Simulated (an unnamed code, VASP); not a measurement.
## BaTiO3: VASP beside the unnamed code

File INCAR:

```
SYSTEM = BaTiO3
PREC = Accurate
ENCUT = 1340
EDIFF = 1E-6
ISMEAR = 0
SIGMA = 0.01
LREAL = .False.
LASPH = .True.
NELM = 120
ALGO = Normal
ISIF = 2
LWAVE = .False.
LCHARG = .False.
GGA = PS
IVDW = 13
NBANDS = 28
GGA_COMPAT = .False.
```

The input KPOINTS:

```
regular mesh
0
Gamma
  4 4 4
  0 0 0
```

File POSCAR:

```
BaTiO3
1.0
    2.8574700000      1.5884900000      2.3664400000
   -2.7608700000      1.5870200000      2.2496700000
    0.0470200000     -3.3027700000      2.3976500000
Ba Ti O
1 1 3
Direct
    0.9816000000      0.0107500000      0.9878300000
    0.4848900000      0.4884100000      0.5081000000
    0.5041000000      0.4895800000      0.0208700000
    0.0283200000      0.5017200000      0.5090800000
    0.5217800000      0.0261100000      0.4997500000
```

Input for the unnamed code:

```yaml
crystal:
  lattice:
    - [2.85747, 1.58849, 2.36644]
    - [-2.76087, 1.58702, 2.24967]
    - [0.04702, -3.30277, 2.39765]
  atoms:
    - { symbol: Ba, position: [0.9816, 0.01075, 0.98783] }
    - { symbol: Ti, position: [0.48489, 0.48841, 0.5081] }
    - { symbol: O, position: [0.5041, 0.48958, 0.02087] }
    - { symbol: O, position: [0.02832, 0.50172, 0.50908] }
    - { symbol: O, position: [0.52178, 0.02611, 0.49975] }
basis:
  ecutwfc: 540.0
  xc_grid: 2
kpoints:
  mp_grid:
    grid: [4, 4, 4]
hamiltonian:
  xc: pbesol
  dispersion: d4
scf:
  convergence:
    dr2_threshold: 1.0e-09
  occupations:
    method: fixed
output:
  forces: true
  stress: true
```

Alike in both runs: task single point; functional PBEsol; dispersion D4; k mesh 4 × 4 × 4; no spin polarisation.

```csv
,VASP,unnamed code
version,VASP 6.6.1,unnamed code
potentials or method,"VASP PAW PBE potentials, release 64 (Ba_sv, Ti_sv, O_h), cutoff 1340 eV","plane waves, PAW"
occupations,"gaussian, width 0.01 eV",fixed
valence electrons in the cell,40,40
```

The unnamed code gave:

- pressure (GPa): -1.3
- traceless stress, the component that is largest in VASP (GPa): 4.69
- rms of the force components (eV/Å): 0.487

**Question.** Estimate VASP's values.

**Answer.** Pressure (GPa): 0.4; traceless stress, the component that is largest in VASP (GPa): 4.77; rms of the force components (eV/Å): 0.504.

VASP's potentials were made for PBE, not for PBEsol. Atom by atom the forces differ by 0.034 eV/Å (rms over components). The unnamed code's warnings: stress scf threshold loose.

Spin-orbit coupling is off throughout.
